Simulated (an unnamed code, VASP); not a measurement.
# One calculation of Y, two programs

```
CELL_PARAMETERS angstrom
5.54380 0.00000 0.00000
-2.77190 4.80107 0.00000
0.00000 0.00000 3.46514
ATOMIC_POSITIONS crystal
Y 0.00000 0.00000 0.00000
Y 0.33333 0.66667 0.50000
Y 0.66667 0.33333 0.50000
```

Alike in both runs: task single point; functional BLYP; k mesh 7 × 7 × 10; occupations fermi-dirac, width 0.1 eV; no spin polarisation.

|  | VASP | unnamed code |
| --- | --- | --- |
| version | VASP 6.6.1 | unnamed code |
| potentials or method | VASP PAW PBE potentials, release 64 (Y_sv) | plane waves (420 eV) with PAW, scalar-relativistic |
| plane-wave cutoff (eV) | 520 | 420 |
| valence electrons in the cell | 33 | 33 |

The unnamed code gave:

```
pressure (GPa)                                                : 3.6
traceless stress, the component that is largest in VASP (GPa) : -0.24
```

Which values does VASP return?

Pressure (GPa): 3.6; traceless stress, the component that is largest in VASP (GPa): -0.25.

VASP's potentials were made for PBE, not for BLYP. The functional is the same, so the differences come from potentials, cutoffs and numerics.

Time and hardware:

- unnamed code: 1.3 s of wall time on 2 threads of an Intel Xeon 6975P-C (Granite Rapids).

Each run was timed once on a shared host, so it is rough. A time includes anything else that the run computed. The unnamed code was a development build.
